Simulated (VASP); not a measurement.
# LiSb3 (Pm-3m) in VASP: notebook, part 2 of 2

VASP 6.6.1. The steps go on from the part before.

## Step 4: Relaxation of cell and atoms, PBEsol, target pressure 5 GPa, at which the enthalpy is minimised

This run uses another cell than the first one, of 25.63 Å³/atom.

Input file INCAR:

```
ALGO     = Normal         # electronic algorithm
EDIFF    = 1E-7           # SCF threshold, eV
EDIFFG   = -0.02          # ionic threshold
ENCUT    = 750            # plane-wave cutoff, eV
GGA      = PS             # functional
GGA_COMPAT= False        
IBRION   = 2              # ionic algorithm
ISIF     = 3              # what is computed and relaxed
ISMEAR   = 0              # smearing method
LASPH    = True           # aspherical terms in the spheres
LCHARG   = False          # write CHGCAR
LREAL    = False          # projectors in reciprocal space
LWAVE    = False          # write WAVECAR
NELM     = 120            # most SCF steps
NELMIN   = 4            
NSW      = 80             # ionic steps
PREC     = Accurate       # precision mode
PSTRESS  = 50.0         
SIGMA    = 0.01           # smearing width, eV
```

Input file KPOINTS:

```
k-points
0
Gamma
  4 4 4
```

Input file POSCAR:

```
LiSb3
1.0
    4.6800000000      0.0000000000      0.0000000000
    0.0000000000      4.6800000000      0.0000000000
    0.0000000000      0.0000000000      4.6800000000
Li Sb
1 3
Direct
    0.0000000000      0.0000000000      0.0000000000
    0.0000000000      0.5000000000      0.5000000000
    0.5000000000      0.0000000000      0.5000000000
    0.5000000000      0.5000000000      0.0000000000
```

Potentials or basis: VASP PAW PBE potentials, release 64 (Li_sv, Sb).

Started as:

```sh
> cat potpaw_PBE.64/Li_sv/POTCAR potpaw_PBE.64/Sb/POTCAR > POTCAR
> mpirun -np 1 vasp_std > vasp.out
```

OUTCAR:

```text
EDIFF = 1E-7
   EDIFFG = -0.02
   ENCUT = 750
   GGA = PS
   IBRION = 2
   ISIF = 3
   ISMEAR = 0
   LASPH = True
   LREAL = False
   NELM = 120
   NELMIN = 4
   NSW = 80
   PREC = Accurate
   PSTRESS = 50.0

 ion  position               nearest neighbor table
   1  0.000  0.000  0.000-
   2  0.000  0.500  0.500-   3 3.31   4 3.31   4 3.31   3 3.31   3 3.31   4 3.31   4 3.31   3 3.31

   3  0.500  0.000  0.500-   2 3.31   4 3.31   4 3.31   2 3.31   4 3.31   4 3.31   2 3.31   2 3.31

   4  0.500  0.500  0.000-   2 3.31   3 3.31   2 3.31   3 3.31   3 3.31   3 3.31   2 3.31   2 3.31

  LATTYP: Found a simple cubic cell.
 ALAT       =     4.6800000000

  Lattice vectors:

 A1 = (   4.6800000000,   0.0000000000,   0.0000000000)
 A2 = (   0.0000000000,   4.6800000000,   0.0000000000)
 A3 = (   0.0000000000,   0.0000000000,   4.6800000000)

[... 177 lines left out ...]
      2      -5.5164      2.00000
      3      -0.5294      2.00000
      4      -0.5294      2.00000
      5       2.5658      2.00000
      6       2.5658      2.00000
      7       2.5658      2.00000
      8       7.5494      0.00000
      9       7.6164      0.00000
     10       7.6164      0.00000
     11       7.6164      0.00000
     12       9.3791      0.00000
     13       9.3791      0.00000
[... 221 lines left out ...]
--------------------------------------- Ionic step        3  -------------------------------------------

 number of electron      18.0000005 magnetization

 Free energy of the ion-electron system (eV)
  ---------------------------------------------------
  ext. energy  EPLUGINS =         0.00000000
  ---------------------------------------------------
  free energy    TOTEN  =       -15.74497614 eV

  energy without entropy =      -15.74394145  energy(sigma->0) =      -15.74445879

 E-fermi :   7.8919     XC(G=0): -10.0701

 val. band max:        7.8904538230   @ k =   0.2500   0.0000   0.0000
 cond. band min:       8.2758753536   @ k =   0.5000   0.2500   0.2500
 fundamental gap:      0.3854215306
 Fermi energy:         7.8919417764

 k-point     1 :       0.0000    0.0000    0.0000
  band No.  band energies     occupation
      1     -38.5276      2.00000
      2      -5.0030      2.00000
      3       0.9905      2.00000
      4       0.9905      2.00000
      5       3.3840      2.00000
      6       3.3840      2.00000
      7       3.3840      2.00000
      8       8.6621      0.00000
      9       9.1471      0.00000
     10       9.1471      0.00000
     11       9.1471      0.00000
     12      10.9498      0.00000
     13      10.9498      0.00000
[... 177 lines left out ...]
  energy  without entropy=      -15.7439414465  energy(sigma->0) =      -15.74445879

  enthalpy is  TOTEN    =       -12.8998481919 eV   P V=        2.8451279465

 reached required accuracy - stopping structural energy minimisation
```

OSZICAR:

```text
N       E                     dE             d eps       ncg     rms          rms(c)
DAV:   1     0.907328006809E+02    0.90733E+02   -0.71776E+03   260   0.150E+03
DAV:   2    -0.904071298396E+01   -0.99774E+02   -0.96094E+02   323   0.220E+02
DAV:   3    -0.153904701413E+02   -0.63498E+01   -0.59897E+01   330   0.540E+01
[... 29 lines left out ...]
DAV:   6    -0.157449749754E+02   -0.12816E-05   -0.18529E-05   333   0.268E-02    0.882E-03
DAV:   7    -0.157449756950E+02   -0.71961E-06   -0.81011E-07   327   0.600E-03    0.212E-03
DAV:   8    -0.157449760046E+02   -0.30954E-06   -0.71486E-08   187   0.192E-03    0.420E-04
DAV:   9    -0.157449761300E+02   -0.12542E-06   -0.21703E-08   130   0.104E-03    0.961E-05
DAV:  10    -0.157449761384E+02   -0.84034E-08   -0.12641E-08   130   0.732E-04
   3 F= -.12899848E+02 E0= -.12899331E+02  d E =-.282137E+00
```

Wall time 81 s (1 thread of Intel Xeon 8481C, shared host); peak memory 0.27 GiB.

What came out:

```yaml
Free_energy: -15.7450 eV
Relaxed_volume: 22.79 Å³/atom
Relaxed_cell: a = 4.501 Å, b = 4.501 Å, c = 4.501 Å, α = 90.00°, β = 90.00°, γ = 90.00°
Space_group_after_relaxing_to_0.1_Å: Pm-3m (No. 221)
Energy_change_on_relaxing_the_run_minimises_the_enthalpy: +17.9 meV/atom
Ionic_steps: 3
Pressure_after_relaxing: 5.1 GPa
Band_gap_on_the_k_mesh: zero (bands 9 and 10 overlap by 2.11 eV)
```

Step by step:
```csv
step,energy change (eV),largest force (eV/Å),pressure (GPa),volume (Å³)
1,0.0000,0.0000,-2.27,102.50
2,0.2975,0.0000,9.65,86.20
3,0.0716,0.0000,5.08,91.17
```

Final structure:
```xyz
4
Lattice="4.5007 0.0000 0.0000 0.0000 4.5007 0.0000 0.0000 0.0000 4.5007" Properties=species:S:1:pos:R:3 pbc="T T T"
Li    0.0000    0.0000    0.0000
Sb    0.0000    2.2504    2.2504
Sb    2.2504    0.0000    2.2504
Sb    2.2504    2.2504    0.0000
```

Caveat: the cell is relaxed towards a set pressure, so the run minimises the enthalpy, not the energy; the PAW data sets were made with another functional, which shifts forces and pressure a little; spin-orbit coupling is left out, which moves the levels of the heavy elements.

## Step 5: The runs side by side

| task | cell | gap on the mesh (eV) | pressure (GPa) |
| --- | --- | --- | --- |
| single point | a = 4.612 Å, 4 atoms, atomic positions A | none | 0.1 |
| single point | a = 4.977 Å, 4 atoms, atomic positions B | none | 0.0 |
| relaxation of cell and atoms | relaxed to 5 GPa from a = 4.680 Å, 4 atoms, atomic positions A | none | 5.1 |

Alike in all rows: level PBEsol; potentials or basis VASP PAW PBE potentials, release 64 (Li_sv, Sb); no spin polarisation; k mesh 4 × 4 × 4; cutoff (eV) 750; smearing gaussian 0.01 eV.

Caveats: the PAW data sets were made with another functional, which shifts forces and pressure a little; spin-orbit coupling is left out, which moves the levels of the heavy elements; the cell is relaxed towards a set pressure, so the run minimises the enthalpy, not the energy (at least some runs).

Total energies depend on the potentials used, so only differences within one code and one set of settings carry meaning.

The gap in the log of VASP goes by the Fermi energy; the results here count the filled bands.